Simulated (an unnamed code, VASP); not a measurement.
## One calculation of K5Au, two programs

```
K Au
1.0
     6.88402    0.00000    0.00000
    -3.44201    5.96173    0.00000
     0.00000    0.00000    5.42423
K Au
5 1
Direct
  0.33333 0.66667 0.00000
  0.66667 0.33333 0.00000
  0.53547 0.07094 0.50000
  0.53547 0.46453 0.50000
  0.92906 0.46453 0.50000
  0.00000 0.00000 0.00000
```

Alike in both runs: task relaxation of cell and atoms; functional PBE; k mesh 3 × 3 × 4; occupations gaussian, width 0.1 eV; no spin polarisation.

|  | VASP | unnamed code |
| --- | --- | --- |
| version | VASP 6.6.1 | unnamed code |
| potentials or method | VASP PAW PBE potentials, release 64 (K_sv, Au), cutoff 600 eV | scalar-relativistic, plane waves, PAW |
| valence electrons in the cell | 56 | 64 |

The unnamed code gave:

* gap on the k mesh at the Fermi level, each at its own relaxed structure (eV): none
* relaxed volume (Å³/atom): 68.59
* relaxed length of the cell vector where the two differ most in proportion (Å): 7.860

Problem. What did VASP give for the same quantities?

Solution. gap on the k mesh at the Fermi level, each at its own relaxed structure (eV): none; relaxed volume (Å³/atom): 69.64; relaxed length of the cell vector where the two differ most in proportion (Å): 7.962.

A gap of «none» marks a metal or a gap that the smearing closes. VASP's potentials hold 56 valence electrons a cell and the unnamed code's 64, so a difference there can come from the potentials and not from the codes.

Neither program's run includes spin-orbit coupling. Noted on VASP's run: the volume moved by over 15 %.

How long it took:

- unnamed code: 116 s of wall time on 1 thread of an Intel Xeon at 2.7 GHz, started by `dft run input.yaml --threads 1 --pin off --max-ram 2560MiB --backend cpu --events-out ev --progress --plain --runs-dir out`.

Each time is that of a single run on a shared host, so it is rough. The unnamed code's time covers its whole relaxation, of 14 steps. The unnamed code was a development build. These times show the scale of the cost.
